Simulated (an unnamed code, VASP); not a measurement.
**Two plane-wave programs on Y**

```xyz
2
Lattice="0.0000 3.5454 3.5454 3.5454 0.0000 3.5454 3.5454 3.5454 0.0000" Properties=species:S:1:pos:R:3 pbc="T T T"
Y     0.8864    0.8864    0.8864
Y     6.2045    6.2045    6.2045
```

Alike in both runs: task relaxation of cell and atoms; functional RPBE; k mesh 8 × 8 × 8; occupations fermi-dirac, width 0.1 eV; no spin polarisation.

|  | VASP | unnamed code |
| --- | --- | --- |
| version | VASP 6.6.1 | unnamed code |
| potentials or method | VASP PAW PBE potentials, release 64 (Y_sv), cutoff 500 eV | plane waves (420 eV) with PAW, scalar-relativistic |
| valence electrons in the cell | 22 | 22 |

```tsv
	VASP	unnamed code	unnamed code less VASP
relaxed volume (Å³/atom)	51.73	51.91	+0.175
relaxed cell length with the largest relative difference (Å)	5.269	5.275	+0.0059
```

VASP's potentials were made for PBE, not for RPBE.

Noted on VASP's run: the volume moved by over 15 %.

How long it took:

|  | VASP | unnamed code |
| --- | --- | --- |
| wall time | not given | 7 s |
| run on | 1 core | 2 threads |
| processor | AMD EPYC 7R13 | Arm Neoverse V1 |
| launch command | `mpirun -np 1 vasp_std > vasp.out` | not recorded |

Each run was timed once on a shared host, so it is rough. The unnamed code's time covers its whole relaxation, of 6 steps. The unnamed code was a development build.
